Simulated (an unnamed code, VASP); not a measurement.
HfH in VASP and in the unnamed code

The input INCAR:

```
SYSTEM = HfH
  ALGO = Fast
  EDIFF = 1E-6
  EDIFFG = -0.025
  ENCUT = 600
  GGA = PE
  IBRION = 2
  ISIF = 3
  ISMEAR = 0
  LASPH = .TRUE.
  LCHARG = .FALSE.
  LREAL = .FALSE.
  LWAVE = .FALSE.
  NELM = 80
  NSW = 80
  PREC = Accurate
  SIGMA = 0.2
```

The input KPOINTS:

```
k-points
0
G
  8 8 8
  0 0 0
```

Contents of POSCAR:

```
HfH
1.0
    0.0258720032      2.3231870744      2.2895938356
    2.1943424792      2.2671340793      0.0819249983
   -2.2219034105      4.4799040918     -2.1489957817
Hf H
2 2
Direct
    0.5111015296      0.5218749940      0.5013753269
    0.9764675997     -0.0264236190      1.0075819415
    0.7640888137      0.7705605973      0.7530842097
    0.2483420571      0.2339880277      0.2379585218
```

Input for the unnamed code:

```yaml
crystal:
  lattice:
    - [0.0258720032, 2.3231870744, 2.2895938356]
    - [2.1943424792, 2.2671340793, 0.0819249983]
    - [-2.2219034105, 4.4799040918, -2.1489957817]
  atoms:
    - { symbol: Hf, position: [0.5111015296, 0.521874994, 0.5013753269] }
    - { symbol: Hf, position: [0.9764675997, -0.026423619, 1.0075819415] }
    - { symbol: H, position: [0.7640888137, 0.7705605973, 0.7530842097] }
    - { symbol: H, position: [0.2483420571, 0.2339880277, 0.2379585218] }
basis:
  ecutwfc: 420
kpoints:
  mp_grid: { grid: [8, 8, 8] }
hamiltonian:
  xc: pbe
scf:
  occupations: { method: gaussian, width: 0.2 }
  lower_state_search: "off"
output:
  forces: true
  stress: true
  eigenvalues: true
relax:
  adjacent_minimum: "off"
  f_tol: 0.025
  max_steps: 60
  cell: { stress_tol: 0.25 }
```

Change from the starting cell: cell x2, atoms moved at random (sigma 0.1 Å) and cell strained at random (1.5 %), then relaxed without symmetry.

Alike in both runs: task relaxation of cell and atoms; functional PBE; k mesh 8 × 8 × 8; occupations gaussian, width 0.2 eV; no spin polarisation.

```csv
,VASP,unnamed code
version,VASP 6.6.1,unnamed code
potentials or method,"VASP PAW PBE potentials, release 64 (Hf_pv, H)","scalar-relativistic, plane waves, PAW"
plane-wave cutoff (eV),600,420
valence electrons in the cell,22,54
```

```tsv
	VASP	unnamed code	unnamed code less VASP
gap on the k mesh at the Fermi level, each at its own relaxed structure (eV)	none	none	-
relaxed volume (Å³/atom)	11.66	11.73	+0.067
relaxed length of the cell vector where the two differ most in proportion (Å)	5.557	5.574	+0.0168
```

A gap of «none» marks a metal or a gap that the smearing closes. VASP's potentials hold 22 valence electrons a cell and the unnamed code's 54, so a difference there can come from the potentials and not from the codes.

Neither program's run includes spin-orbit coupling.

How long it took:

|  | VASP | unnamed code |
| --- | --- | --- |
| wall time | not given | 231 s |
| run on | 1 core | 1 thread |
| processor | virtual AMD Turin | Arm Neoverse V1 |
| launch command | `mpirun -np 1 vasp_std > vasp.out` | `dft run input.yaml --threads 1 --pin off --max-ram 2560MiB --backend cpu --events-out ev --progress --plain --runs-dir out` |

Each run was timed once on a shared host, so it is rough. The unnamed code's time covers its whole relaxation, of 5 steps. The unnamed code was a development build. These times show the scale of the cost.
